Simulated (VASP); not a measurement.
Input of a VASP 6.6.1 run:

Contents of INCAR:

```
SYSTEM = Co
PREC = Accurate
ENCUT = 690
EDIFF = 1E-6
ISMEAR = -1
SIGMA = 0.08
LREAL = .False.
LASPH = .True.
NELM = 200
ALGO = Normal
ISIF = 2
LWAVE = .False.
LCHARG = .True.
ISPIN = 2
MAGMOM = 2 2
LORBIT = 11
LMAXMIX = 4
GGA = CA
LELF = .True.
LVHAR = .True.
NBANDS = 28
GGA_COMPAT = .False.
```

KPOINTS

```
regular mesh
0
Gamma
  18 18 7
  0 0 0
```

POSCAR

```
Co
1.0
    2.4873648738      0.0000000000      0.0000000000
   -1.2436824369      2.1541211692      0.0000000000
    0.0000000000      0.0000000000      4.0632895034
Co
2
Direct
    0.6666666667      0.3333333333      0.2598610000
    0.3333333333      0.6666666667      0.7401390000
```

Potentials or basis: VASP PAW LDA potentials, release 64 (Co_sv).

Run with:

```console
$ cat potpaw_LDA.64/Co_sv/POTCAR > POTCAR
$ mpirun -np 1 vasp_std > vasp.out
```

(1) Estimate the net moment.

(2) Estimate the largest force.

## Answers

(1) 3.12 μB per cell.

(2) 0.425 eV/Å.

Caveat: the cell stands under tension.

Run time: the LDA single point behind this (2 atoms in its input) took 2.1 min of wall time on one MPI rank of Intel Xeon 6975P-C (Granite Rapids). The host was shared with other jobs.
